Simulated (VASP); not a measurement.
Input of a VASP 6.6.1 run:

INCAR

```
  PREC = Accurate
  ENCUT = 600
  EDIFF = 1E-6
  ISMEAR = 0
  SIGMA = 0.05
  LREAL = False
  LASPH = True
  NELM = 120
  ALGO = Normal
  ISIF = 2
  LWAVE = False
  LCHARG = False
  GGA = PS
  NBANDS = 16
  GGA_COMPAT = False
```

Contents of KPOINTS:

```
Automatic mesh
0
Gamma
  8 8 8
```

POSCAR

```
BaOs
1.0
    3.6668143066      0.0000000000      0.0000000000
    0.0000000000      3.6305092145      0.0000000000
    0.0000000000      0.0000000000      3.6305092145
Ba Os
1 1
Direct
    0.0000000000      0.0000000000      0.0000000000
    0.5000000000      0.5000000000      0.5000000000
```

Potentials or basis: VASP PAW PBE potentials, release 64 (Ba_sv, Os).

Command:

```sh
$ cat potpaw_PBE.64/Ba_sv/POTCAR potpaw_PBE.64/Os/POTCAR > POTCAR
$ mpirun -np 1 vasp_std > vasp.out
```

Question: Predict the pressure.

Answer: 2.0 GPa.

Question: What does it give for the band gap on the k mesh?

Answer: Zero (bands 9 and 10 overlap by 1.27 eV).

Stress tensor (GPa, compression positive):
```
1.90 0.00 0.00
0.00 2.02 0.00
0.00 0.00 2.02
```

Caveat: the PAW data sets were made with another functional, which shifts forces and pressure a little; spin-orbit coupling is left out, which moves the levels of the heavy elements.

Time and hardware: the PBEsol single point behind this (2 atoms in its input) needed 41 s of wall time on one MPI rank of Intel Xeon (Emerald Rapids). The host was shared with other jobs, which can slow a run.
